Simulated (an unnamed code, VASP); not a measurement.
**Ti in VASP and in the unnamed code**

```
Ti
1.0
     0.00000    2.00035    2.16098
     2.00035    0.00000    2.16098
     2.00035    2.00035    0.00000
Ti
1
Cartesian
  0.0000 0.0000 0.0000
```

Alike in both runs: task single point; functional LDA; k mesh 22 × 22 × 22; occupations gaussian, width 0.15 eV; no spin polarisation.

|  | VASP | unnamed code |
| --- | --- | --- |
| version | VASP 6.6.1 | unnamed code |
| potentials or method | VASP PAW LDA potentials, release 64 (Ti_sv) | scalar-relativistic, plane waves, PAW |
| plane-wave cutoff (eV) | 520 | 520 |
| valence electrons in the cell | 12 | 12 |

```csv
,VASP,unnamed code,unnamed code less VASP
gap on the k mesh at the Fermi level (eV),none,none,-
pressure (GPa),-8.3,-8.2,+0.07
"traceless stress, the component that is largest in VASP (GPa)",-1.45,-1.44,+0.004
```

The unnamed code warns that its potentials were made for another functional, while VASP's fit it. LDA's correlation is that of Perdew and Zunger in VASP and of Perdew and Wang (1992) in the unnamed code. A gap of «none» marks a metal or a gap that the smearing closes.

How long it took:

- unnamed code: 3.7 s of wall time on 1 thread of an AMD EPYC 9R45 (Zen 5), started by `dft run input.yaml --threads 1 --pin off --max-ram 2048MiB --backend cpu --events-out ev --progress --plain --runs-dir out`.

Each run was timed once on a shared host, so it is rough. A time includes anything else that the run computed. The unnamed code was a development build.
